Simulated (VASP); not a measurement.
# Ti2Al6H in VASP: single point with PBE+D3(BJ)

Aim: the single point of Ti2Al6H with PBE+D3(BJ).

All numbers are computed with VASP 6.6.1; they aren't measurements. Logs are shortened: lines on timing, memory, paths and dates and some standing lists are left out, and cuts for length are marked.

### 1 The cell of the first run

The cell holds a slab with vacuum, 9 atoms: a = 5.024 Å, b = 5.024 Å, c = 21.119 Å, α = 90.00°, β = 90.00°, γ = 64.55°.

### 2 Single point, PBE+D3(BJ)

Input file INCAR:

```
SYSTEM = Ti2Al6H
PREC = Accurate ; ENCUT = 520
EDIFF = 1E-7 ; ISMEAR = 0
SIGMA = 0.1 ; LREAL = .FALSE.
LASPH = .TRUE. ; NELM = 100
ALGO = Normal ; ISIF = 2
LWAVE = .FALSE. ; LCHARG = .FALSE.
LDIPOL = .TRUE. ; IDIPOL = 3
DIPOL = 0.5 0.5 0.313 ; GGA = PE
IVDW = 12 ; NBANDS = 32
```

Input file KPOINTS:

```
regular mesh
0
G
  6 6 1
  0 0 0
```

Input file POSCAR:

```
Ti2Al6H
1.0
    5.0241861184      0.0000000000      0.0000000000
    2.1588814492      4.5367033229      0.0000000000
    0.0000000000      0.0000000000     21.1187114590
Al Ti H
6 2 1
Direct
    0.5000000000      0.0000000000      0.1894054951
    0.0000000000      0.5000000000      0.1894054951
    0.0000000000      0.0000000000      0.2529248171
    0.0000000000      0.5000000000      0.3208670637
    0.5000000000      0.0000000000      0.3208670637
    0.5000000000      0.5000000000      0.3844321409
    0.5000000000      0.5000000000      0.2529248171
    0.0000000000      0.0000000000      0.3814982025
    0.6666666667      1.0000000000      0.5264862622
```

Potentials or basis: VASP PAW PBE potentials, release 64 (Al, Ti_sv, H).

On the command line:

```console
> cat potpaw_PBE.64/Al/POTCAR potpaw_PBE.64/Ti_sv/POTCAR potpaw_PBE.64/H/POTCAR > POTCAR
> mpirun -np 1 vasp_std > vasp.out
```

OUTCAR:

```text
SYSTEM = Ti2Al6H
   PREC = Accurate
   ENCUT = 520
   EDIFF = 1E-7
   ISMEAR = 0
   LREAL = .FALSE.
   LASPH = .TRUE.
   NELM = 100
   ISIF = 2
   GGA = PE
   IVDW = 12
 IVDW          = 12

 ion  position               nearest neighbor table
   1  0.500  0.000  0.189-   2 2.68   2 2.68   5 2.78   7 2.85   7 2.85   3 2.85   3 2.85
   2  0.000  0.500  0.189-   1 2.68   1 2.68   4 2.78   3 2.85   3 2.85   7 2.85   7 2.85
   3  0.000  0.000  0.253-   7 2.68   7 2.68   8 2.72   2 2.85   2 2.85   1 2.85   1 2.85   4 2.89
                             4 2.89   5 2.89   5 2.89
   4  0.000  0.500  0.321-   5 2.68   5 2.68   2 2.78   8 2.82   8 2.82   6 2.85   6 2.85   3 2.89
                             3 2.89   7 2.89   7 2.89
   5  0.500  0.000  0.321-   4 2.68   4 2.68   1 2.78   8 2.82   8 2.82   6 2.85   6 2.85   7 2.89
                             7 2.89   3 2.89   3 2.89
   6  0.500  0.500  0.384-   8 2.68   8 2.68   7 2.78   5 2.85   5 2.85   4 2.85   4 2.85
   7  0.500  0.500  0.253-   3 2.68   3 2.68   6 2.78   1 2.85   1 2.85   2 2.85   2 2.85   5 2.89
                             5 2.89   4 2.89   4 2.89
   8  0.000  0.000  0.381-   6 2.68   6 2.68   3 2.72   4 2.82   4 2.82   5 2.82   5 2.82
   9  0.667  0.000  0.526-

  LATTYP: Found a base centered orthorhombic cell.
 ALAT       =     5.3657849274
 B/A-ratio  =     1.5833231878
 C/A-ratio  =     3.9358102765

  Lattice vectors:

 A1 = (  -2.1588814492,  -4.5367033229,   0.0000000000)
 A2 = (   5.0241861184,   0.0000000000,   0.0000000000)
 A3 = (   0.0000000000,   0.0000000000,  21.1187114590)

Analysis of symmetry for initial positions (statically):
=====================================================================
 Subroutine PRICEL returns:
 Original cell was already a primitive cell.

 Routine SETGRP: Setting up the symmetry group for a
 base centered orthorhombic supercell.

 Subroutine GETGRP returns: Found  1 space group operations
 (whereof  1 operations were pure point group operations)
 out of a pool of  8 trial point group operations.

The static configuration has the point symmetry C_1 .

Analysis of symmetry for dynamics (positions and initial velocities):
=====================================================================
 Subroutine PRICEL returns:
 Original cell was already a primitive cell.

 Routine SETGRP: Setting up the symmetry group for a
 base centered orthorhombic supercell.

 Subroutine GETGRP returns: Found  1 space group operations
 (whereof  1 operations were pure point group operations)
 out of a pool of  8 trial point group operations.

The dynamic configuration has the point symmetry C_1 .

 Subroutine INISYM returns: Found  1 space group operations
 (whereof  1 operations are pure point group operations),
 and found     1 'primitive' translations

----------------------------------------------------------------------------------------

                                     Primitive cell

  volume of cell :     481.3639

  direct lattice vectors                    reciprocal lattice vectors
     5.024186118  0.000000000  0.000000000     0.199037212 -0.094715858  0.000000000
     2.158881449  4.536703323  0.000000000     0.000000000  0.220424376  0.000000000
     0.000000000  0.000000000 21.118711459     0.000000000  0.000000000  0.047351374

  length of vectors
     5.024186118  5.024186118 21.118711459     0.220424376  0.220424376  0.047351374

  position of ions in fractional coordinates (direct lattice)
     0.500000000  0.000000000  0.189405495
     0.000000000  0.500000000  0.189405495
     0.000000000  0.000000000  0.252924817
     0.000000000  0.500000000  0.320867064
     0.500000000  0.000000000  0.320867064
     0.500000000  0.500000000  0.384432141
     0.500000000  0.500000000  0.252924817
     0.000000000  0.000000000  0.381498202
     0.666666667  0.000000000  0.526486262

  ion indices of the primitive-cell ions
   primitive index   ion index
                 1           1
                 2           2
                 3           3
                 4           4
                 5           5
                 6           6
                 7           7
                 8           8
                 9           9

----------------------------------------------------------------------------------------

 KPOINTS: regular mesh

Automatic generation of k-mesh.
 Grid dimensions read from file:
 generate k-points for:    6    6    1

 Generating k-lattice:

  Cartesian coordinates                     Fractional coordinates (reciprocal lattice)
     0.033172869 -0.015785976  0.000000000     0.166666667  0.000000000  0.000000000
     0.000000000  0.036737396  0.000000000     0.000000000  0.166666667  0.000000000
     0.000000000  0.000000000  0.047351374     0.000000000  0.000000000  1.000000000

  Length of vectors
     0.036737396  0.036737396  0.047351374

  Shift w.r.t. Gamma in fractional coordinates (k-lattice)
     0.000000000  0.000000000  0.000000000

 Subroutine IBZKPT returns following result:
 ===========================================

 Found     20 irreducible k-points:

 Following reciprocal coordinates:
            Coordinates               Weight
  0.000000  0.000000  0.000000      1.000000
  0.166667 -0.000000  0.000000      2.000000
  0.000000 -0.166667  0.000000      2.000000
  0.333333 -0.000000  0.000000      2.000000
  0.000000 -0.333333  0.000000      2.000000
  0.500000 -0.000000  0.000000      1.000000
[... 12 lines left out ...]
 -0.333333  0.333333  0.000000      2.000000
  0.500000  0.500000  0.000000      1.000000
   k-points           NKPTS =     20   k-points in BZ     NKDIM =     20   number of bands    NBANDS=     32
   number of dos      NEDOS =    301   number of ions     NIONS =      9
   total plane-waves  NPLWV = 256000
   dimension x,y,z NGX =    40 NGY =   40 NGZ =  160
   dimension x,y,z NGXF=    80 NGYF=   80 NGZF=  320
   ions per type =               6   2   1
   NGX,Y,Z   is equivalent  to a cutoff of  13.24, 13.24, 12.60 a.u.
   NGXF,Y,Z  is equivalent  to a cutoff of  26.47, 26.47, 25.19 a.u.
 SYSTEM =  Ti2Al6H
   PREC   = accura    normal or accurate (medium, high low for compatibility)
   ISTART =      0    job   : 0-new  1-cont  2-samecut
   ICHARG =      2    charge: 1-file 2-atom 10-const
   ISPIN  =      1    spin polarized calculation?
   LNONCOLLINEAR =      F non collinear calculations
   LSORBIT =      F    spin-orbit coupling
   LASPH  =      T    aspherical Exc in radial PAW
   ENCUT  =  520.0 eV  38.22 Ry    6.18 a.u.   9.34  9.34 39.27*2*pi/ulx,y,z
   NELM   =    100;   NELMIN=  2; NELMDL= -5     # of ELM steps
   EDIFF  = 0.1E-06   stopping-criterion for ELM
   LREAL  =      F    real-space projection
   EDIFFG = 0.1E-05   stopping-criterion for IOM
   NSW    =      0    number of steps for IOM
   IBRION =     -1    ionic relax: 0-MD 1-quasi-New 2-CG
   NFREE  =      0    steps in history (QN), initial steepest desc. (CG)
   ISIF   =      2    stress and relaxation
   ISYM   =      2    0-nonsym 1-usesym 2-fastsym
   POTIM  = 0.5000    time-step for ionic-motion
   TEBEG  =    0.0;   TEEND  =   0.0 temperature during run
   PSTRESS=    0.0 pullay stress
   NELECT =      43.0000    total number of electrons
   NUPDOWN=      -1.0000    fix difference up-down
   EMIN   =  10.00;   EMAX   =-10.00  energy-range for DOS
   EFERMI =   0.00;   METHOD = LEGACY
   ISMEAR =     0;   SIGMA  =   0.10  broadening in eV -4-tet -1-fermi 0-gaus
   EFERMI_NEDOS =   21; number of points for ismear=-14 and -15
   IALGO  =     38    algorithm
   IMIX   =      4    mixing-type and parameters
     AMIX     =   0.40;   BMIX     =  1.00
     AMIX_MAG =   1.60;   BMIX_MAG =  1.00
  volume/ion in A,a.u.               =      53.48       360.93
  Fermi-wavevector in a.u.,A,eV,Ry     =   0.731824  1.382946  7.286817  0.535566
  Thomas-Fermi vector in A             =   1.824136
   LORBIT       =      0    0 simple, 1 ext, 2 COOP (PROOUT), +10 PAW based schemes
   GGA     = PE    functional components
   LHFCALC =     F    Hartree Fock is set to
   AEXX    =    0.0000 exact exchange contribution
   IVDW    =    12    specifies the selected vdW correction
   LEPSILON=     F    determine dielectric tensor
   LRPA    =     F    only Hartree local field effects (RPA)
 non-spin polarized calculation
 Gauss-broadening in eV      SIGMA  =   0.10
  energy-cutoff  :      520.00
  volume of cell :      481.36
 maximum number of plane-waves:     13000
 NGX is ok and might be reduce to    40

 dipolmoment           0.000000      0.000000     -0.135311 electrons x Angstroem

 number of electron      43.0000002 magnetization

 dipolmoment           0.000000      0.000000      0.267659 electrons x Angstroem

 Free energy of the ion-electron system (eV)
  ---------------------------------------------------
  ext. energy  EPLUGINS =         0.00000000
  ---------------------------------------------------
  free energy    TOTEN  =       -37.01622740 eV

  energy without entropy =      -36.98204947  energy(sigma->0) =      -36.99913844

 E-fermi :  -1.5096     XC(G=0):  -4.0927

 val. band max:       -1.5365274161   @ k =   0.0000  -0.1667   0.0000
 cond. band min:      -1.5094310416   @ k =   0.3333  -0.0000   0.0000
 fundamental gap:      0.0270963745
 Fermi energy:        -1.5096187991

 k-point     1 :       0.0000    0.0000    0.0000
  band No.  band energies     occupation
      1     -58.4872      2.00000
      2     -58.1111      2.00000
      3     -34.8846      2.00000
      4     -34.7735      2.00000
      5     -34.6278      2.00000
      6     -34.5137      2.00000
[... 24 lines left out ...]
     31       1.0800      0.00000
     32       1.3316      0.00000
[... 634 lines left out ...]
      2     -58.1111      2.00000
      3     -34.8844      2.00000
      4     -34.7746      2.00000
      5     -34.6282      2.00000
      6     -34.5135      2.00000
[... 24 lines left out ...]
     31       1.7597      0.00000
     32       1.8553      0.00000

------------------------ aborting loop because EDIFF is reached ----------------------------------------

 vacuum level on the upper side and lower side of the slab       (xc-potential included)         0.976        -1.094

 Edisp (eV)   -2.02479

 E8    (eV) :    -0.9641

  FORCE on cell =-STRESS in cart. coord.  units (eV):
  Direction    XX          YY          ZZ          XY          YZ          ZX
  --------------------------------------------------------------------------------------
  -------------------------------------------------------------------------------------
  Total      -5.01381    -2.96255    -3.85563    -1.88075     0.27362     0.43212
  in kB     -16.68803    -9.86058   -12.83314    -6.25990     0.91073     1.43827
  external pressure =      -13.13 kB  Pullay stress =        0.00 kB

 VOLUME and BASIS-vectors are now :
 -----------------------------------------------------------------------------
  energy-cutoff  :      520.00
  volume of cell :      481.36
      direct lattice vectors                 reciprocal lattice vectors
     5.024186118  0.000000000  0.000000000     0.199037212 -0.094715858  0.000000000
     2.158881449  4.536703323  0.000000000     0.000000000  0.220424376  0.000000000
     0.000000000  0.000000000 21.118711459     0.000000000  0.000000000  0.047351374

 POSITION                                       TOTAL-FORCE (eV/Angst)
 -----------------------------------------------------------------------------------
      2.51209      0.00000      4.00000        -0.002320      0.025149      0.495580
      1.07944      2.26835      4.00000         0.017319     -0.004469      0.511007
      0.00000      0.00000      5.34145         0.012213     -0.003375     -0.570429
      1.07944      2.26835      6.77630        -0.007910      0.000372      0.027826
      2.51209      0.00000      6.77630         0.016814      0.009896     -0.100197
      3.59153      2.26835      8.11871         0.008416     -0.087116      0.232629
      3.59153      2.26835      5.34145         0.006975     -0.024345     -0.496574
      0.00000      0.00000      8.05675        -0.233082     -0.014384      0.797888
      3.34946      0.00000     11.11871         0.181575      0.098273     -0.897730
 -----------------------------------------------------------------------------------
    total drift:                               -0.000065     -0.000023     -0.000022

  FREE ENERGIE OF THE ION-ELECTRON SYSTEM (eV)
  ---------------------------------------------------
  free  energy   TOTEN  =       -39.0410201339 eV

  energy  without entropy=      -39.0068422063  energy(sigma->0) =      -39.02393117

 vacuum level on the upper side and lower side of the slab         4.769         2.637
```

Wall time 11 min (1 thread of AMD EPYC 7R13 (Zen 3), shared host); peak memory 0.66 GiB.

Results:

* Free energy: -39.0410 eV
* Largest force: 0.921 eV/Å
* Band gap on the k mesh: zero (an odd number of electrons rules out a gap without spin polarisation)
* Dispersion energy per atom: -0.225 eV

Forces on the atoms (eV/Å):
```
Al  -0.002  0.025  0.496
Al   0.017 -0.004  0.511
Al   0.012 -0.003 -0.570
Al  -0.008  0.000  0.028
Al   0.017  0.010 -0.100
Al   0.008 -0.087  0.233
Ti   0.007 -0.024 -0.497
Ti  -0.233 -0.014  0.798
H    0.182  0.098 -0.898
```

Levels at points of the mesh, in eV from the Fermi level:
```
           k point  band 19  band 20  band 21  band 22  band 23  band 24
(0.00, 0.00, 0.00)    -1.05    -0.97    -0.44    -0.22    -0.16     0.62
(0.50, 0.00, 0.00)    -0.64    -0.26    -0.10     0.11     0.28     0.79
(0.00, 0.50, 0.00)    -0.52    -0.30    -0.14    -0.07     0.30     0.79
(0.50, 0.50, 0.00)    -0.36    -0.26     0.20     0.32     0.53     0.59
```

The gap in the log of VASP goes by the Fermi energy; the results here count the filled bands.